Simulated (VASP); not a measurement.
Write the native input for VASP 6.6.1 that does the following.

| Property | Result |
| --- | --- |
| Task | single point |
| Functional | PBE-based screened hybrid with 50 % exact exchange |
| Potentials or basis | VASP PAW PBE potentials, release 64 (Hf_pv, N) |
| Cutoff | 520 eV |
| k mesh | 4 × 4 × 4 |
| Occupations | fermi-dirac, width 0.05 eV |
| Spin | no spin polarisation |
| Dipole correction | no |
| Grid for exact exchange (PRECFOCK) | Normal |
| Share of exact exchange | 0.5 |
| Further INCAR settings | ALGO = Normal; EDIFF = 1e-06; NBANDS = 20 |
| Screening parameter | 0.2 1/Å |

Hf2N:

```
Hf N
1.0
     0.00000    3.08652    3.08652
     3.08652    0.00000    3.08652
     3.08652    3.08652    0.00000
Hf N
2 1
Direct
  0.25000 0.25000 0.25000
  0.00000 0.00000 0.00000
  0.75000 0.75000 0.75000
```

The input as run:

POSCAR

```
Hf2N
1.0
    0.0000000000      3.0865200000      3.0865200000
    3.0865200000      0.0000000000      3.0865200000
    3.0865200000      3.0865200000      0.0000000000
Hf N
2 1
Direct
    0.2500000000      0.2500000000      0.2500000000
    0.0000000000      0.0000000000      0.0000000000
    0.7500000000      0.7500000000      0.7500000000
```

INCAR.step1

```
SYSTEM = Hf2N
ALGO = Normal ; EDIFF = 1E-5
ENCUT = 520 ; GGA = PE
ISIF = 2 ; ISMEAR = -1
LASPH = .True. ; LREAL = .False.
LWAVE = .True. ; NBANDS = 20
NELM = 100 ; PREC = Accurate
SIGMA = 0.05
```

INCAR.step2

```
SYSTEM = Hf2N
AEXX = 0.5 ; ALGO = Normal
EDIFF = 1E-6 ; ENCUT = 520
GGA = PE ; HFSCREEN = 0.2
ISIF = 2 ; ISMEAR = -1
ISTART = 1 ; LASPH = .True.
LCHARG = .True. ; LELF = .True.
LHFCALC = .True. ; LREAL = .False.
LVHAR = .True. ; LWAVE = .False.
NBANDS = 20 ; NELM = 100
PREC = Accurate ; PRECFOCK = Normal
SIGMA = 0.05
```

KPOINTS

```
k-points
0
Gamma
  4 4 4
  0 0 0
```

Potentials or basis: VASP PAW PBE potentials, release 64 (Hf_pv, N).

Launch:

```bash
$ cat potpaw_PBE.64/Hf_pv/POTCAR potpaw_PBE.64/N/POTCAR > POTCAR
$ cp INCAR.step1 INCAR
$ mpirun -np 1 vasp_std > vasp.out
$ cp INCAR.step2 INCAR
$ mpirun -np 1 vasp_std > vasp.out
```

Results of the run:

| Quantity | Value |
| --- | --- |
| Pressure | -4.6 GPa |
| Band gap on the k mesh | zero (an odd number of electrons rules out a gap without spin polarisation) |

Caveat: the k points lie up to 0.44 Å⁻¹ apart, too coarse for converged energies and pressures of a metal; the PAW data sets were made with another functional, which shifts forces and pressure a little; spin-orbit coupling is left out, which moves the levels of the heavy elements.

It took 46 min on 1 thread of Intel(R) Xeon(R) Platinum 8259CL CPU @ 2.50GHz (Skylake/Cascade Lake), with other jobs on the host, peak memory 0.3 GiB.
